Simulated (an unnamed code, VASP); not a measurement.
Two plane-wave programs on Si3N4

```
Si N
1.0
     7.61700    0.00000    0.00000
    -3.80850    6.59652    0.00000
     0.00000    0.00000    2.91340
Si N
6 8
Direct
  0.17568 0.76970 0.25000
  0.40598 0.17568 0.75000
  0.23030 0.40598 0.25000
  0.82432 0.23030 0.75000
  0.59402 0.82432 0.25000
  0.76970 0.59402 0.75000
  0.33333 0.66667 0.25000
  0.66667 0.33333 0.75000
  0.33038 0.03163 0.25000
  0.29876 0.33038 0.75000
  0.96837 0.29876 0.25000
  0.66962 0.96837 0.75000
  0.70124 0.66962 0.25000
  0.03163 0.70124 0.75000
```

Alike in both runs: functional r2SCAN; k mesh 4 × 4 × 9; occupations fermi-dirac, width 0.01 eV; no spin polarisation.

The unnamed code relaxed the structure, and its values are those at the end. VASP's run is a single point on that final structure, the one shown.

|  | VASP | unnamed code |
| --- | --- | --- |
| version | VASP 6.6.1 | unnamed code |
| potentials or method | VASP PAW PBE potentials, release 64 (Si, N) | plane-wave PAW, scalar-relativistic |
| plane-wave cutoff (eV) | 660 | 500 |
| valence electrons in the cell | 64 | 64 |

The unnamed code gave:

```
gap on the k mesh at the Fermi level (eV) : 4.98
pressure (GPa)                            : -1.4
```

Problem. Which values does VASP return?

Solution. gap on the k mesh at the Fermi level (eV): 4.97; pressure (GPa): -1.5.

VASP's potentials were made for PBE, not for r2SCAN. The functional is the same, so the differences come from potentials, cutoffs and numerics. The unnamed code's warnings: stress scf threshold loose.

Run times:

|  | unnamed code | VASP |
| --- | --- | --- |
| wall time | 49 s | not given |
| run on | 4 threads | 1 core |
| processor | Arm Neoverse N1 | virtual AMD Turin |
| launch command | `dft run input.yaml --threads 4 --pin off --max-ram 8192MiB --backend cpu --events-out ev --progress --plain --runs-dir out` | `mpirun -np 1 vasp_std > vasp.out` |

Each run was timed once on a host shared with other jobs, which can slow it. The unnamed code's time covers its whole relaxation, of 5 steps. The unnamed code was a development build.
